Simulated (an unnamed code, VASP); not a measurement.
**TiS2: VASP beside the unnamed code**

```
Ti S
1.0
     3.41091    0.00000    0.00000
    -1.70545    2.95393    0.00000
     0.00000    0.00000    5.74070
Ti S
1 2
Direct
  0.00000 0.00000 0.00000
  0.33333 0.66667 0.24483
  0.66667 0.33333 0.75517
```

Alike in both runs: task single point; functional HSE06; k mesh 6 × 6 × 4; occupations fermi-dirac, width 0.02 eV; no spin polarisation.

```csv
,VASP,unnamed code
version,VASP 6.6.1,unnamed code
potentials or method,"VASP PAW PBE potentials, release 64 (Ti_sv, S)","plane waves, PAW"
plane-wave cutoff (eV),400,420
valence electrons in the cell,24,24
```

The unnamed code gave:

| Item | Value |
| --- | --- |
| pressure (GPa) | 0.0 |
| traceless stress, the component that is largest in VASP (GPa) | 0.26 |
| rms of the force components (eV/Å) | 0.113 |

What did VASP give for the same quantities?

Pressure (GPa): -0.4; traceless stress, the component that is largest in VASP (GPa): 0.32; rms of the force components (eV/Å): 0.112.

Atom by atom the forces differ by 0.002 eV/Å (rms over components). With one functional, cell and mesh, what is left measures potentials, basis and numerics. The unnamed code's warnings: stress exchange threshold loose, stress scf threshold loose.

Run times:

|  | VASP | unnamed code |
| --- | --- | --- |
| wall time | not given | 47 s |
| run on | 1 core | 2 threads |
| processor | Intel Xeon Platinum 8375C (Ice Lake) | not recorded |
| launch command | `mpirun -np 1 vasp_std > vasp.out` | `dft run input.yaml --threads 2 --pin off --max-ram 2211MiB --backend cpu --events-out ev --progress --plain --runs-dir out` |

Each run was timed once on a host shared with other jobs, which can slow it. A time includes anything else that the run computed. The unnamed code was a development build. These times show the scale of the cost.
